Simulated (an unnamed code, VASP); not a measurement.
Two plane-wave programs on CuGe4

```
CELL_PARAMETERS angstrom
4.03036 0.00000 0.00000
-2.01518 3.49039 0.00000
0.00000 0.00000 21.59841
ATOMIC_POSITIONS crystal
Ge 0.33333 0.66667 0.18520
Ge 0.00000 0.00000 0.22329
Ge 0.00000 0.00000 0.34431
Ge 0.66667 0.33333 0.37958
Cu 0.77778 0.55556 0.50922
```

Alike in both runs: task single point; functional PBE; dispersion D3(BJ); k mesh 9 × 9 × 1; occupations gaussian, width 0.1 eV; no spin polarisation.

|  | VASP | unnamed code |
| --- | --- | --- |
| version | VASP 6.6.1 | unnamed code |
| potentials or method | VASP PAW PBE potentials, release 64 (Ge_d, Cu) | scalar-relativistic, plane waves, PAW |
| plane-wave cutoff (eV) | 520 | 420 |
| valence electrons in the cell | 67 | 75 |

```csv
,VASP,unnamed code,unnamed code less VASP
gap on the k mesh at the Fermi level (eV),none,none,-
rms of the force components (eV/Å),0.327,0.329,+0.0024
```

Atom by atom the forces differ by 0.002 eV/Å (rms over components). A gap of «none» marks a metal or a gap that the smearing closes. VASP's potentials hold 67 valence electrons a cell and the unnamed code's 75, so a difference there can come from the potentials and not from the codes.

Time and hardware:

|  | VASP | unnamed code |
| --- | --- | --- |
| wall time | not given | 38 s |
| run on | 1 core | 1 thread |
| processor | AMD EPYC 7R13 (Zen 3) | Arm Neoverse V2 |
| launch command | `mpirun -np 1 vasp_std > vasp.out` | `dft run input.yaml --threads 1 --pin off --max-ram 3072MiB --backend cpu --events-out ev --progress --plain --runs-dir out` |

Each time is that of a single run on a host shared with other jobs, which can slow it. A run may also have computed things that aren't shown. The unnamed code was a development build.
